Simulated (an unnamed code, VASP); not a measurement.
**KI in VASP and in the unnamed code**

The input INCAR:

```
PREC = Accurate
ENCUT = 600
EDIFF = 1E-7
ISMEAR = -1
SIGMA = 0.03
LREAL = False
LASPH = True
NELM = 100
ALGO = Normal
ISIF = 3
LWAVE = False
LCHARG = False
GGA = PE
IBRION = 2
NSW = 100
EDIFFG = -0.005
```

File KPOINTS:

```
regular mesh
0
Gamma
  10 10 10
```

Contents of POSCAR:

```
KI
1.0
    0.0000000000      3.1295391354      3.1295391354
    3.1295391354      0.0000000000      3.1295391354
    3.1295391354      3.1295391354      0.0000000000
K I
1 1
Direct
    0.0000000000      0.0000000000      0.0000000000
    0.5000000000      0.5000000000      0.5000000000
```

Input for the unnamed code:

```yaml
crystal:
  lattice:
    - [0.0, 3.1295391354, 3.1295391354]
    - [3.1295391354, 0.0, 3.1295391354]
    - [3.1295391354, 3.1295391354, 0.0]
  atoms:
    - { symbol: K, position: [0.0, 0.0, 0.0] }
    - { symbol: I, position: [0.5, 0.5, 0.5] }
kpoints:
  mp_grid: { grid: [10, 10, 10] }
scf:
  occupations: { method: fermi_dirac, width: 0.03 }
hamiltonian:
  xc: pbe
  pseudopotentials: { kind: paw }
output:
  forces: true
  stress: true
  write_density: true
  write_potential: true
  elf: true
  volumetric_format: npy
relax:
  f_tol: 0.005
  max_steps: 80
  cell: {}
```

Alike in both runs: task relaxation of cell and atoms; functional PBE; k mesh 10 × 10 × 10; occupations fermi-dirac, width 0.03 eV; no spin polarisation.

|  | VASP | unnamed code |
| --- | --- | --- |
| version | VASP 6.6.1 | unnamed code |
| potentials or method | VASP PAW PBE potentials, release 64 (K_sv, I) | PAW with the unnamed code's default frozen-core files, scalar-relativistic |
| plane-wave cutoff (eV) | 600 | 420 |
| valence electrons in the cell | 16 | 26 |

VASP gave:

- gap on the k mesh at the Fermi level, each at its own relaxed structure (eV): 3.85
- relaxed volume (Å³/atom): 46.38
- relaxed length of the cell vector where the two differ most in proportion (Å): 5.081

Q: What did the unnamed code give for the same quantities?

A: gap on the k mesh at the Fermi level, each at its own relaxed structure (eV): 3.86; relaxed volume (Å³/atom): 46.27; relaxed length of the cell vector where the two differ most in proportion (Å): 5.077.

VASP's potentials hold 16 valence electrons a cell and the unnamed code's 26, so a difference there can come from the potentials and not from the codes.

Neither program's run includes spin-orbit coupling. Noted on VASP's run: the volume moved by over 15 %.

How long it took:

|  | VASP | unnamed code |
| --- | --- | --- |
| wall time | not given | 28 s |
| run on | 1 core | 1 thread |
| processor | Intel Xeon 8259CL | not recorded |
| launch command | `mpirun -np 1 vasp_std > vasp.out` | `dft run input.yaml --threads 1 --pin off --max-ram 2048MiB --backend cpu --events-out ev --progress --plain --runs-dir out` |

Each run was timed once on a host shared with other jobs, which can slow it. The unnamed code's time covers its whole relaxation, of 9 steps. The unnamed code was a development build. These times show the scale of the cost.
